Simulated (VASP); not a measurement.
A run of VASP 6.6.1 is set up as follows.

The input INCAR:

```
ALGO = Normal
EDIFF = 1E-6
ENCUT = 520
GGA = PE
ISIF = 2
ISMEAR = 0
LASPH = T
LCHARG = F
LREAL = F
LWAVE = F
NBANDS = 66
NELM = 100
PREC = Accurate
SIGMA = 0.1
```

Contents of KPOINTS:

```
k-points
0
Gamma
  10 10 2
```

File POSCAR:

```
Cd5HgTe6
1.0
    4.3203067798      0.0000000000      0.0000000000
    0.0000000000      4.3203067798      0.0000000000
    0.0000000000      0.0000000000     18.5255339959
Cd Hg Te
5 1 6
Direct
    0.0000000000      0.0000000000      0.8322012460
    0.0000000000      0.0000000000      0.1677987540
    0.5000000000      0.5000000000      0.3339997895
    0.0000000000      0.0000000000      0.5000000000
    0.5000000000      0.5000000000      0.6660002105
    0.5000000000      0.5000000000      0.0000000000
    0.0000000000      0.0000000000      0.0000000000
    0.5000000000      0.5000000000      0.1722287766
    0.0000000000      0.0000000000      0.3352631183
    0.5000000000      0.5000000000      0.5000000000
    0.0000000000      0.0000000000      0.6647368817
    0.5000000000      0.5000000000      0.8277712234
```

Potentials or basis: VASP PAW PBE potentials, release 64 (Cd, Hg, Te).

Launch:

```bash
$ cat potpaw_PBE.64/Cd/POTCAR potpaw_PBE.64/Hg/POTCAR potpaw_PBE.64/Te/POTCAR > POTCAR
$ mpirun -np 1 vasp_std > vasp.out
```

Q: Predict the largest force.

A: 0.008 eV/Å.

Q: Estimate the pressure.

A: 0.1 GPa.

Q: Predict the band gap on the k mesh.

A: Zero (bands 54 and 55 overlap by 2.01 eV).

Forces in eV/Å, atoms in the order of the input:
```
Cd   0.000  0.000  0.008
Cd   0.000  0.000 -0.008
Cd   0.000  0.000  0.000
Cd   0.000  0.000  0.000
Cd   0.000  0.000  0.000
Hg   0.000  0.000  0.000
Te   0.000  0.000  0.000
Te   0.000  0.000  0.002
Te   0.000  0.000  0.006
Te   0.000  0.000  0.000
Te   0.000  0.000 -0.006
Te   0.000  0.000 -0.002
```

Caveat: spin-orbit coupling is left out, which moves the levels of the heavy elements.

Run time: the PBE single point behind this (12 atoms in its input) took 26 min on one MPI rank of AMD EPYC (Zen 3). The host was shared with other jobs, which can slow a run.
